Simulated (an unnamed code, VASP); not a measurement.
## One calculation of C7O, two programs

Contents of INCAR:

```
SYSTEM = C7O
  ALGO = Normal
  DIPOL = 0.5 0.5 0.511
  EDIFF = 1E-6
  ENCUT = 1000
  GGA = PE
  GGA_COMPAT = .False.
  IDIPOL = 3
  ISIF = 2
  ISMEAR = 0
  ISYM = 0
  IVDW = 12
  LASPH = .True.
  LCHARG = .False.
  LDIPOL = .True.
  LREAL = .False.
  LWAVE = .False.
  NBANDS = 27
  NELM = 120
  NELMDL = -8
  PREC = Accurate
  SIGMA = 0.05
```

Contents of KPOINTS:

```
k-points
0
Gamma
  12 12 1
  0 0 0
```

The input POSCAR:

```
C7O
1.0
    2.4650495083      0.0000000000      0.0000000000
   -1.2325247541      2.1347954958      0.0000000000
    0.0000000000      0.0000000000     26.8487123425
C O
7 1
Direct
    0.6666666667      0.3333333333      0.3165887396
    0.3333333333      0.6666666667      0.3166487054
    0.3333333333      0.6666666667      0.4419764383
    0.0000000000      0.0000000000      0.4420287312
    0.0000000000      0.0000000000      0.5677345438
    0.6666666667      0.3333333333      0.5677624312
    0.6666666667      0.3333333333      0.6950204580
    0.6666666667      0.3333333333      0.7372565669
```

Input for the unnamed code:

```yaml
crystal:
  lattice:
    - [2.4650495083, 0.0, 0.0]
    - [-1.2325247541, 2.1347954958, 0.0]
    - [0.0, 0.0, 26.8487123425]
  atoms:
    - { symbol: C, position: [0.6666666667, 0.3333333333, 0.3165887396] }
    - { symbol: C, position: [0.3333333333, 0.6666666667, 0.3166487054] }
    - { symbol: C, position: [0.3333333333, 0.6666666667, 0.4419764383] }
    - { symbol: C, position: [0.0, 0.0, 0.4420287312] }
    - { symbol: C, position: [0.0, 0.0, 0.5677345438] }
    - { symbol: C, position: [0.6666666667, 0.3333333333, 0.5677624312] }
    - { symbol: C, position: [0.6666666667, 0.3333333333, 0.695020458] }
    - { symbol: O, position: [0.6666666667, 0.3333333333, 0.7372565669] }
  symmetry: { detect: false }
basis:
  ecutwfc: 420
kpoints:
  mp_grid: { grid: [12, 12, 1] }
hamiltonian:
  xc: pbe
  dispersion: d3bj
scf:
  occupations: { method: gaussian, width: 0.025 }
output:
  forces: true
  eigenvalues: true
efield:
  axis: 3
  dipole_correction: true
  ramp_width: 0.04
```

Alike in both runs: task single point; functional PBE; dispersion D3(BJ); k mesh 12 × 12 × 1; no spin polarisation.

```csv
,VASP,unnamed code
version,VASP 6.6.1,unnamed code
potentials or method,"VASP PAW PBE potentials, release 64 (C_h, O_h)","scalar-relativistic, plane waves, PAW"
plane-wave cutoff (eV),1000,420
occupations,"gaussian, width 0.05 eV","gaussian, width 0.025 eV"
valence electrons in the cell,34,34
```

```tsv
	VASP	unnamed code	unnamed code less VASP
gap on the k mesh at the Fermi level (eV)	none	none	-
rms of the force components (eV/Å)	0.013	0.005	-0.0081
```

Atom by atom the forces differ by 0.009 eV/Å (rms over components). A gap of «none» marks a metal or a gap that the smearing closes.

Cost of the runs:

|  | unnamed code | VASP |
| --- | --- | --- |
| wall time | 25 s | not given |
| run on | 1 thread | 1 core |
| processor | Intel Xeon Platinum 8488C (Sapphire Rapids) | Intel Xeon Platinum 8259CL (Skylake/Cascade Lake) |
| launch command | `dft run input.yaml --threads 1 --pin off --max-ram 2560MiB --backend cpu --events-out ev --progress --plain --runs-dir out` | `mpirun -np 1 vasp_std > vasp.out` |

Each time is that of a single run on a host shared with other jobs, which can slow it. A run may also have computed things that aren't shown. The unnamed code was a development build.
